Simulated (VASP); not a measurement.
Set up this calculation in VASP 6.6.1, as the native input.

```
Task                   : single point
Functional             : PBE
Dispersion             : D3(BJ)
Potentials or basis    : VASP PAW PBE potentials, release 64 (Rh_pv, N)
Cutoff                 : 520 eV
k mesh                 : 5 × 5 × 1
Occupations            : gaussian, width 0.1 eV
Spin                   : no spin polarisation
Dipole correction      : yes
Further INCAR settings : ALGO = Normal; EDIFF = 1e-06; NBANDS = 108; NELMDL = -8
```

The structure of Rh6N lies in POSCAR:

```
Rh6N
1.0
    5.3647949778      0.0000000000      0.0000000000
    0.0000000000      5.3647949778      0.0000000000
    0.0000000000      0.0000000000     22.4873114942
Rh N
12 2
Direct
    0.2500000000      0.2500000000      0.1778780892
    0.2500000000      0.7500000000      0.1778780892
    0.7500000000      0.2500000000      0.1778780892
    0.7500000000      0.7500000000      0.1778780892
    0.0000000000      0.0000000000      0.2598716237
    0.0000000000      0.5000000000      0.2598716237
    0.5000000000      0.0000000000      0.2598716237
    0.5000000000      0.5000000000      0.2598716237
    0.2500000000      0.2500000000      0.3418510699
    0.2500000000      0.7500000000      0.3418510699
    0.7500000000      0.2500000000      0.3418510699
    0.7500000000      0.7500000000      0.3418510699
    0.2500000000      0.4166666667      0.5063883024
    0.2500000000      0.4166666667      0.5553047770
```

These files were run (other wordings do the same):

INCAR

```
SYSTEM = Rh6N
PREC = Accurate
ENCUT = 520
EDIFF = 1E-6
ISMEAR = 0
SIGMA = 0.1
LREAL = .FALSE.
LASPH = .TRUE.
NELM = 120
ALGO = Normal
ISIF = 2
LWAVE = .FALSE.
LCHARG = .FALSE.
LDIPOL = .TRUE.
IDIPOL = 3
DIPOL = 0.5 0.5 0.299
GGA = PE
IVDW = 12
NBANDS = 108
GGA_COMPAT = .FALSE.
NELMDL = -8
```

KPOINTS

```
regular mesh
0
G
  5 5 1
  0 0 0
```

Potentials or basis: VASP PAW PBE potentials, release 64 (Rh_pv, N).

Command:

```console
$ cat potpaw_PBE.64/Rh_pv/POTCAR potpaw_PBE.64/N/POTCAR > POTCAR
$ mpirun -np 1 vasp_std > vasp.out
```

It gave:

```
Largest force              : 2.163 eV/Å
Band gap on the k mesh     : zero (bands 95 and 96 overlap by 0.70 eV)
Dispersion energy per atom : -0.352 eV
```

Caveat: the standard files for N, O and F lose accuracy on very short bonds.

It took 55 min on 1 thread of Intel Xeon 8259CL (shared host), peak memory 0.83 GiB.
